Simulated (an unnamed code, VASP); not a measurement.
# TePb3Se2 in VASP and in the unnamed code

```
Te Pb Se
1.0
     4.48378    0.00000    0.00000
    -2.24189    3.88306    0.00000
     0.00000    0.00000   10.96637
Te Pb Se
1 3 2
Direct
  0.00000 0.00000 0.50000
  0.33333 0.66667 0.68109
  0.66667 0.33333 0.31891
  0.00000 0.00000 0.00000
  0.33333 0.66667 0.15974
  0.66667 0.33333 0.84026
```

Alike in both runs: functional PBE; k mesh 6 × 6 × 2; occupations gaussian, width 0.1 eV; no spin polarisation.

The unnamed code relaxed the structure, and its values are those at the end. VASP's run is a single point on that final structure, the one shown.

|  | VASP | unnamed code |
| --- | --- | --- |
| version | VASP 6.6.1 | unnamed code |
| potentials or method | VASP PAW PBE potentials, release 64 (Te, Pb_d, Se) | scalar-relativistic, plane waves, PAW |
| plane-wave cutoff (eV) | 520 | 420 |
| valence electrons in the cell | 60 | 90 |

The unnamed code gave:

- gap on the k mesh at the Fermi level (eV): 0.58
- least direct gap on the mesh (eV): 0.58
- pressure (GPa): -0.1
- rms of the force components (eV/Å): 0.007

Task: What did VASP give for the same quantities?

Result: gap on the k mesh at the Fermi level (eV): 0.58; least direct gap on the mesh (eV): 0.58; pressure (GPa): -0.1; rms of the force components (eV/Å): 0.008.

With one functional, cell and mesh, what is left measures potentials, basis and numerics. VASP's potentials hold 60 valence electrons a cell and the unnamed code's 90, so a difference there can come from the potentials and not from the codes.

Neither program's run includes spin-orbit coupling.

Time and hardware:

- unnamed code: 36 s of wall time on 1 thread of an Intel Xeon Platinum 8259CL (Skylake/Cascade Lake), started by `dft run input.yaml --threads 1 --pin off --max-ram 2560MiB --backend cpu --events-out ev --progress --plain --runs-dir out`.

Each run was timed once on a shared host, so it is rough. The unnamed code's time covers its whole relaxation, of 4 steps. The unnamed code was a development build. These times show the scale of the cost.
